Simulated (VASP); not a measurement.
Wanted: the native input for a VASP 6.6.1 run.

- Task: relaxation of the atoms
- Functional: PBE
- Potentials or basis: VASP PAW PBE potentials, release 64 (Sn_d, O)
- Cutoff: 520 eV
- k mesh: 7 × 7 × 9
- Occupations: fermi-dirac, width 0.02 eV
- Spin: no spin polarisation
- Dipole correction: no
- Further INCAR settings: ALGO = Normal; EDIFF = 1e-06; IBRION = 2; EDIFFG = -0.02; NSW = 80

The structure of SnO2 lies in POSCAR:

```
SnO2
1.0
    4.7380000000      0.0000000000      0.0000000000
    0.0000000000      4.7380000000      0.0000000000
    0.0000000000      0.0000000000      3.1546350000
Sn O
2 4
Direct
    0.0000000000      0.0000000000      0.0000000000
    0.5000000000      0.5000000000      0.5000000000
    0.3053957314      0.3053957314      0.0000000000
    0.1946042686      0.8053957314      0.5000000000
    0.6946042686      0.6946042686      0.0000000000
    0.8053957314      0.1946042686      0.5000000000
```

This cell differs from its parent crystal: z stretched by -1 %.

These files were run (other wordings do the same):

INCAR

```
SYSTEM = SnO2
PREC = Accurate ; ENCUT = 520
EDIFF = 1E-6 ; ISMEAR = -1
SIGMA = 0.02 ; LREAL = .False.
LASPH = .True. ; NELM = 60
ALGO = Normal ; ISIF = 2
LWAVE = .False. ; LCHARG = .False.
GGA = PE ; IBRION = 2
NSW = 80 ; EDIFFG = -0.02
```

KPOINTS

```
regular mesh
0
Gamma
  7 7 9
  0 0 0
```

Potentials or basis: VASP PAW PBE potentials, release 64 (Sn_d, O).

Run with:

```bash
$ cat potpaw_PBE.64/Sn_d/POTCAR potpaw_PBE.64/O/POTCAR > POTCAR
$ mpirun -np 1 vasp_std > vasp.out
```

Results of the run:

| Property | Result |
| --- | --- |
| Energy gained by relaxing | 0.1 meV/atom |
| Ionic steps | 3 |
| Pressure after relaxing | 14.1 GPa |
| Band gap on the k mesh | 1.37 eV |

Caveat: the cell differs from its parent crystal (z stretched by -1 %); spin-orbit coupling is left out, which moves the levels of the heavy elements.

It took 5.5 min on 1 thread of Oxide Virtual Turin-like Processor (shared host), peak memory 0.2 GiB.
